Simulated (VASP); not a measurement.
# C (C2/m) in VASP: electric field gradients with PBEsol

Aim: the electric field gradients of C with PBEsol.

Program: VASP 6.6.1. These are calculated values, not measurements. Logs are shortened: lines on timing, memory, paths and dates and some standing lists are left out, and cuts for length are marked.

## Step 1: The cell of the first run

The typed cell holds 2 atoms: a = 2.459 Å, b = 2.459 Å, c = 3.908 Å, α = 108.27°, β = 108.27°, γ = 60.00°.

## Step 2: Electric field gradients, PBEsol

Input file INCAR:

```
ALGO = Normal
EDIFF = 1E-8
ENCUT = 520
GGA = PS
ISIF = 2
ISMEAR = 0
LASPH = T
LCHARG = F
LEFG = T
LREAL = F
LWAVE = F
NBANDS = 11
NELM = 100
PREC = Accurate
SIGMA = 0.01
```

Input file KPOINTS:

```
k-points
0
Gamma
  14 14 8
```

Input file POSCAR:

```
C
1.0
    2.1293959968     -1.2294225056     -0.0102474541
    2.1293959968      1.2294225056     -0.0102474541
   -1.3973001682      0.0000000000      3.6492604793
C
2
Direct
    0.8333462079      0.8333462079      0.0000376161
    0.1666537921      0.1666537921      0.9999623839
```

Potentials or basis: VASP PAW PBE potentials, release 64 (C).

Command:

```sh
$ cat potpaw_PBE.64/C/POTCAR > POTCAR
$ mpirun -np 1 vasp_std > vasp.out
```

OUTCAR:

```text
EDIFF = 1E-8
   ENCUT = 520
   GGA = PS
   ISIF = 2
   ISMEAR = 0
   LASPH = T
   LREAL = F
   NELM = 100
   PREC = Accurate

 ion  position               nearest neighbor table
   1  0.833  0.833  0.000-   2 1.42   2 1.42   2 1.42
   2  0.167  0.167  1.000-   1 1.42   1 1.42   1 1.42

  LATTYP: Found a base centered monoclinic cell.
 ALAT       =     4.2588413079
 B/A-ratio  =     0.5773507002
 C/A-ratio  =     0.9175329274
 COS(beta)  =    -0.3620727747

  Lattice vectors:

 A1 = (   2.1293959968,  -1.2294225056,  -0.0102474541)
 A2 = (   2.1293959968,   1.2294225056,  -0.0102474541)
 A3 = (  -1.3973001682,   0.0000000000,   3.6492604793)

Analysis of symmetry for initial positions (statically):
=====================================================================
 Subroutine PRICEL returns:
 Original cell was already a primitive cell.

 Routine SETGRP: Setting up the symmetry group for a
 base centered monoclinic supercell.

 Subroutine GETGRP returns: Found  4 space group operations
 (whereof  4 operations were pure point group operations)
 out of a pool of  4 trial point group operations.

The static configuration has the point symmetry C_2h.

Analysis of symmetry for dynamics (positions and initial velocities):
=====================================================================
 Subroutine PRICEL returns:
 Original cell was already a primitive cell.

 Routine SETGRP: Setting up the symmetry group for a
 base centered monoclinic supercell.

 Subroutine GETGRP returns: Found  4 space group operations
 (whereof  4 operations were pure point group operations)
 out of a pool of  4 trial point group operations.

The dynamic configuration has the point symmetry C_2h.

 Subroutine INISYM returns: Found  4 space group operations
 (whereof  4 operations are pure point group operations),
 and found     1 'primitive' translations

----------------------------------------------------------------------------------------

                                     Primitive cell

  volume of cell :      19.0718

  direct lattice vectors                    reciprocal lattice vectors
     2.129395997 -1.229422506 -0.010247454     0.235241838 -0.406695011  0.090073992
[... 129 lines left out ...]
  ---------------------------------------------------
  free energy    TOTEN  =       -19.29102231 eV

  energy without entropy =      -19.29102231  energy(sigma->0) =      -19.29102231

 E-fermi :   3.7141     XC(G=0):  -9.9795

 val. band max:        3.5470856742   @ k =  -0.2857   0.3571   0.1250
 cond. band min:       4.4469612643   @ k =  -0.3571   0.3571   0.5000
 fundamental gap:      0.8998755901
 Fermi energy:         3.7141300483

 k-point     1 :       0.0000    0.0000    0.0000
  band No.  band energies     occupation
      1     -15.6618      2.00000
      2      -3.0656      2.00000
      3       0.9720      2.00000
      4       0.9720      2.00000
      5       7.4451      0.00000
      6      12.3233      0.00000
      7      12.3237      0.00000
      8      15.4702      0.00000
      9      16.8244      0.00000
     10      26.3907      0.00000
     11      26.4792      0.00000
[... 309 lines left out ...]
 k-point    24 :       0.2857    0.1429    0.0000
  band No.  band energies     occupation
      1     -14.1840      2.00000
      2      -2.8794      2.00000
      3      -1.7097      2.00000
      4      -1.6592      2.00000
      5       9.9658      0.00000
      6      11.3898      0.00000
      7      13.5497      0.00000
      8      15.2930      0.00000
      9      20.2498      0.00000
     10      21.7280      0.00000
     11      27.5083      0.00000

 [... further k-points ...]
[... 5 lines left out ...]
  --------------------------------------------------------------------------------------
  -------------------------------------------------------------------------------------
  Total        0.1159326      0.1155781     -0.0078619      0.0000000      0.0000000     -0.0008621
  in kB        9.7392351      9.7094470     -0.6604641      0.0000000      0.0000000     -0.0724221
  external PRESSURE =       6.2627393 kB  Pullay stress =       0.0000000 kB

 VOLUME and BASIS-vectors are now :
 -----------------------------------------------------------------------------
  energy-cutoff  :      520.00
  volume of cell :       19.07
      direct lattice vectors                 reciprocal lattice vectors
     2.129395997 -1.229422506 -0.010247454     0.235241838 -0.406695011  0.090073992
     2.129395997  1.229422506 -0.010247454     0.235241838  0.406695011  0.090073992
    -1.397300168  0.000000000  3.649260479     0.001321161  0.000000000  0.274533995

 POSITION                                       TOTAL-FORCE (eV/Angst)
 -----------------------------------------------------------------------------------
      3.54900      0.00000     -0.01694        -0.000083      0.000000     -0.000082
     -0.68750      0.00000      3.64571         0.000083      0.000000      0.000082
 -----------------------------------------------------------------------------------
    total drift:                               -0.000000      0.000000      0.000000

  FREE ENERGIE OF THE ION-ELECTRON SYSTEM (eV)
  ---------------------------------------------------
  free  energy   TOTEN  =       -19.2910223138 eV

  energy  without entropy=      -19.2910223138  energy(sigma->0) =      -19.29102231

 Electric field gradients (V/A^2)
---------------------------------------------------------------------
 ion       V_xx      V_yy      V_zz      V_xy      V_xz      V_yz
---------------------------------------------------------------------
   1     -15.867   -15.868    31.735     0.000     0.229    -0.000
   2     -15.867   -15.868    31.735     0.000     0.229    -0.000
---------------------------------------------------------------------

 Electric field gradients after diagonalization (V/A^2)
 (convention: |V_zz| > |V_xx| > |V_yy|)
----------------------------------------------------------------------
 ion       V_xx      V_yy      V_zz     asymmetry (V_yy - V_xx)/ V_zz
----------------------------------------------------------------------
   1     -15.868   -15.868    31.736       0.000
   2     -15.868   -15.868    31.736       0.000
----------------------------------------------------------------------

           NMR quadrupolar parameters

 Cq : quadrupolar parameter    Cq=e*Q*V_zz/h
 eta: asymmetry parameters     (V_yy - V_xx)/ V_zz
 Q  : nuclear electric quadrupole moment in mb (millibarn)
----------------------------------------------------------------------
 ion       Cq(MHz)       eta       Q (mb)
----------------------------------------------------------------------
   1       0.077       0.000       1.000
   2       0.077       0.000       1.000
----------------------------------------------------------------------
```

OSZICAR:

```text
N       E                     dE             d eps       ncg     rms          rms(c)
DAV:   1     0.289088791372E-01    0.28909E-01   -0.40029E+03  9606   0.639E+02
DAV:   2    -0.200348590140E+02   -0.20064E+02   -0.19212E+02 12358   0.119E+02
DAV:   3    -0.205109866013E+02   -0.47613E+00   -0.47517E+00 11934   0.149E+01
DAV:   4    -0.205128575419E+02   -0.18709E-02   -0.18708E-02 11133   0.114E+00
DAV:   5    -0.205128658315E+02   -0.82896E-05   -0.82895E-05 12223   0.691E-02    0.642E+00
DAV:   6    -0.195872476618E+02    0.92562E+00   -0.76258E-01 11009   0.507E+00    0.371E+00
DAV:   7    -0.192878558109E+02    0.29939E+00   -0.87768E-01 11410   0.549E+00    0.975E-01
DAV:   8    -0.192913442373E+02   -0.34884E-02   -0.25242E-02 10540   0.992E-01    0.146E-01
DAV:   9    -0.192909435174E+02    0.40072E-03   -0.72898E-04 11498   0.166E-01    0.727E-02
DAV:  10    -0.192910190678E+02   -0.75550E-04   -0.24042E-04 10822   0.990E-02    0.323E-02
DAV:  11    -0.192910216252E+02   -0.25574E-05   -0.98144E-06 11460   0.182E-02    0.865E-03
DAV:  12    -0.192910224031E+02   -0.77787E-06   -0.93316E-07 10609   0.589E-03    0.200E-03
DAV:  13    -0.192910223141E+02    0.88937E-07   -0.18045E-07 11919   0.253E-03    0.759E-04
DAV:  14    -0.192910223138E+02    0.34186E-09   -0.47855E-09 10629   0.475E-04
   1 F= -.19291022E+02 E0= -.19291022E+02  d E =-.941540-126
```

stdout:

```text
POSCAR found type information on POSCAR C
 POSCAR found :  1 types and       2 ions
 scaLAPACK will be used
 -----------------------------------------------------------------------------
|                                                                             |
|                                                                             |
|     You enforced a specific xc type in the INCAR file but a different       |
|     I HOPE YOU KNOW WHAT YOU ARE DOING!                                     |
|                                                                             |
 -----------------------------------------------------------------------------

 LDA part: xc-table for (Slater+PW92), standard interpolation
 POSCAR, INCAR and KPOINTS ok, starting setup
 FFT: planning ... GRIDC
 FFT: planning ... GRID_SOFT
 FFT: planning ... GRID
 WAVECAR not read
 entering main loop
ion   1

ion   2
```

It took 84 s on 1 thread of Intel Xeon Platinum 8259CL at 2.50GHz (Skylake/Cascade Lake), shared host; peak memory 0.18 GiB.

What came out:

- Free energy: -19.2910 eV
- Pressure: 0.6 GPa
- Largest electric field gradient by atom: C +31.7 V/Å²

Electric field gradients, principal values (V/Å²):
| atom | least | middle | greatest (by size) |
| --- | --- | --- | --- |
| 1 C | -15.868 | -15.868 | 31.736 |
| 2 C | -15.868 | -15.868 | 31.736 |

Caveat: this functional lacks dispersion, which binds layers or chains, so the pressure and a relaxed spacing across them are unreliable; without QUAD_EFG the Cq values of the log hold for a quadrupole moment of 1 mb, not for the nuclei; the PAW data sets were made with another functional, which shifts forces and pressure a little.
